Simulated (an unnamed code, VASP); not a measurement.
**ScSb2P3: VASP beside the unnamed code**

```xyz
6
Lattice="5.6672 0.0000 0.0000 -2.8336 4.9079 0.0000 0.0000 0.0000 4.8529" Properties=species:S:1:pos:R:3 pbc="T T T"
Sc    0.0000    0.0000    0.3611
Sb    2.8336    1.6360    2.5422
Sb    0.0000    3.2719    2.5422
P    -1.4168    2.4540    0.0774
P     2.8336    0.0000    0.0774
P     1.4168    2.4540    0.0774
```

Change from the starting cell: species swapped into the NaSn2Pd3 type (P6mm, No. 183).

Alike in both runs: task relaxation of cell and atoms; functional PBE; k mesh 6 × 6 × 4; occupations gaussian, width 0.1 eV; no spin polarisation.

```csv
,VASP,unnamed code
version,VASP 6.6.1,unnamed code
potentials or method,"VASP PAW PBE potentials, release 64 (Sc_sv, Sb, P)","scalar-relativistic, plane waves, PAW"
plane-wave cutoff (eV),600,420
valence electrons in the cell,36,56
```

The unnamed code gave:

```
gap on the k mesh at the Fermi level, each at its own relaxed structure (eV)  : none
relaxed volume (Å³/atom)                                                      : 21.43
relaxed length of the cell vector where the two differ most in proportion (Å) : 5.540
```

Q: Which values does VASP return?

A: gap on the k mesh at the Fermi level, each at its own relaxed structure (eV): none; relaxed volume (Å³/atom): 21.51; relaxed length of the cell vector where the two differ most in proportion (Å): 5.560.

A gap of «none» marks a metal or a gap that the smearing closes. VASP's potentials hold 36 valence electrons a cell and the unnamed code's 56, so a difference there can come from the potentials and not from the codes.

Spin-orbit coupling is off throughout.

Cost of the runs:

- unnamed code: 66 s of wall time on 1 thread of an AMD EPYC 7R43 (Zen 3), started by `dft run input.yaml --threads 1 --pin off --max-ram 2560MiB --backend cpu --events-out ev --progress --plain --runs-dir out`.

Each run was timed once on a shared host, so it is rough. The unnamed code's time covers its whole relaxation, of 9 steps. The unnamed code was a development build.
